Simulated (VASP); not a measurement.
A run of VASP 6.6.1 is set up as follows.

INCAR

```
PREC = Accurate
ENCUT = 500
EDIFF = 1E-6
ISMEAR = 0
SIGMA = 0.1
LREAL = F
LASPH = T
NELM = 120
ALGO = Normal
ISIF = 2
LWAVE = F
LCHARG = F
GGA = PE
NBANDS = 22
GGA_COMPAT = F
```

The input KPOINTS:

```
Automatic mesh
0
Gamma
  6 6 2
```

POSCAR

```
Si2As
1.0
    3.7610696486      0.0000000000      0.0000000000
   -1.8805348243      3.2571818611      0.0000000000
    0.0000000000      0.0000000000     11.1289363514
Si As
4 2
Direct
    0.6666666667      0.3333333333      0.0367530896
    0.3333333333      0.6666666667      0.9632469104
    0.3333333333      0.6666666667      0.7506782317
    0.6666666667      0.3333333333      0.2493217683
    0.3333333333      0.6666666667      0.3459469141
    0.6666666667      0.3333333333      0.6540530859
```

Potentials or basis: VASP PAW PBE potentials, release 64 (Si, As).

Launch:

```bash
$ cat potpaw_PBE.64/Si/POTCAR potpaw_PBE.64/As/POTCAR > POTCAR
$ mpirun -np 1 vasp_std > vasp.out
```

**Question.** Predict the pressure.

**Answer.** 0.4 GPa.

**Question.** Predict the largest force.

**Answer.** 0.088 eV/Å.

**Question.** What does it give for the band gap on the k mesh?

**Answer.** 0.54 eV (least direct gap 0.80 eV).

Stress tensor (GPa, compression positive):
```
0.18 0.00 0.00
0.00 0.18 0.00
0.00 0.00 0.72
```

Caveat: this functional lacks dispersion, which binds layers or chains, so the pressure and a relaxed spacing across them are unreliable. A k mesh can miss the band edges.

Cost: the PBE single point behind this (6 atoms in its input) took 54 s of wall time on one MPI rank of Intel Xeon (Emerald Rapids). The host was shared with other jobs.
